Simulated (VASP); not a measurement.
Write the native input for VASP 6.6.1 that does the following.

| Quantity | Value |
| --- | --- |
| Task | single point |
| Functional | PBE |
| Potentials or basis | VASP PAW PBE potentials, release 64 (Pb_d, Te, Sr_sv) |
| Cutoff | 400 eV |
| k mesh | 6 × 6 × 2 |
| Occupations | gaussian, width 0.03 eV |
| Spin | no spin polarisation |
| Dipole correction | no |
| Further INCAR settings | ALGO = Normal; EDIFF = 1e-06; NBANDS = 46 |

The structure of SrTe2Pb lies in POSCAR:

```
SrTe2Pb
1.0
    4.7512552195      0.0000000000      0.0000000000
    0.0000000000      4.7512552195      0.0000000000
    0.0000000000      0.0000000000     13.1756951485
Pb Te Sr
2 4 2
Direct
    0.0000000000      0.0000000000     -0.0004622981
    0.5000000000      0.5000000000      0.2498647280
    0.5000000000      0.5000000000      0.0024770507
    0.0000000000      0.0000000000      0.2469253792
    0.5000000000      0.5000000000      0.4985940361
    0.0000000000      0.0000000000      0.7508083938
    0.0000000000      0.0000000000      0.4975161925
    0.5000000000      0.5000000000      0.7518862373
```

These files were run (other wordings do the same):

INCAR

```
SYSTEM = SrTe2Pb
ALGO = Normal
EDIFF = 1E-6
ENCUT = 400
GGA = PE
GGA_COMPAT = .False.
ISIF = 2
ISMEAR = 0
LASPH = .True.
LCHARG = .True.
LELF = .True.
LREAL = .False.
LVHAR = .True.
LWAVE = .False.
NBANDS = 46
NELM = 120
PREC = Accurate
SIGMA = 0.03
```

KPOINTS

```
k-points
0
Gamma
  6 6 2
  0 0 0
```

Potentials or basis: VASP PAW PBE potentials, release 64 (Pb_d, Te, Sr_sv).

Command:

```console
$ cat potpaw_PBE.64/Pb_d/POTCAR potpaw_PBE.64/Te/POTCAR potpaw_PBE.64/Sr_sv/POTCAR > POTCAR
$ mpirun -np 1 vasp_std > vasp.out
```

It gave:

| Quantity | Value |
| --- | --- |
| Pressure | -0.3 GPa |
| Largest force | 0.011 eV/Å |
| Band gap on the k mesh | 1.45 eV (least direct gap 1.58 eV) |

Caveat: spin-orbit coupling is left out, which moves the levels of the heavy elements.

Wall time 3.2 min on 1 thread of Intel(R) Xeon(R) Processor (Emerald Rapids), on a shared host, peak memory 0.4 GiB.
